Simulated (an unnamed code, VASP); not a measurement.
**One calculation of WS2, two programs**

```xyz
6
Lattice="3.1878 0.0000 0.0000 -1.5939 2.7607 0.0000 0.0000 0.0000 14.7750" Properties=species:S:1:pos:R:3 pbc="T T T"
W     0.0000    1.8405    3.6937
W     1.5939    0.9202   11.0812
S    -0.0212    1.8193    9.5102
S     1.5939    0.9202    2.1227
S     0.0212    1.8617   12.6523
S     1.5939    0.9202    5.2648
```

Change from the starting cell: mode 7 (286.6 1/cm) frozen in, largest displacement +0.030 Å.

Alike in both runs: task single point; functional PBE; k mesh 12 × 12 × 2; occupations gaussian, width 0.05 eV; no spin polarisation.

|  | VASP | unnamed code |
| --- | --- | --- |
| version | VASP 6.6.1 | unnamed code |
| potentials or method | VASP PAW PBE potentials, release 64 (W_sv, S) | scalar-relativistic, plane waves, PAW |
| plane-wave cutoff (eV) | 520 | 420 |
| valence electrons in the cell | 52 | 52 |

The unnamed code gave:

| Quantity | Value |
| --- | --- |
| gap on the k mesh at the Fermi level (eV) | 1.62 |
| least direct gap on the mesh (eV) | 1.79 |
| pressure (GPa) | 0.0 |
| traceless stress, the component that is largest in VASP (GPa) | -0.79 |
| rms of the force components (eV/Å) | 0.097 |

Question: Which values does VASP return?

Answer: gap on the k mesh at the Fermi level (eV): 1.63; least direct gap on the mesh (eV): 1.80; pressure (GPa): 0.0; traceless stress, the component that is largest in VASP (GPa): -0.79; rms of the force components (eV/Å): 0.097.

Atom by atom the forces differ by 0.001 eV/Å (rms over components). With one functional, cell and mesh, what is left measures potentials, basis and numerics.

Spin-orbit coupling is off throughout.

Cost of the runs:

|  | VASP | unnamed code |
| --- | --- | --- |
| wall time | not given | 11 s |
| run on | 1 core | 2 threads |
| processor | Intel Xeon Platinum 8488C (Sapphire Rapids) | Intel Xeon 6975P-C (Granite Rapids) |
| launch command | `mpirun -np 1 vasp_std > vasp.out` | `dft run input.yaml --threads 2 --pin off --max-ram 5120MiB --backend cpu --events-out ev --progress --plain --runs-dir out` |

Each time is that of a single run on a host shared with other jobs, which can slow it. A time includes anything else that the run computed. The unnamed code was a development build. These times show the scale of the cost.
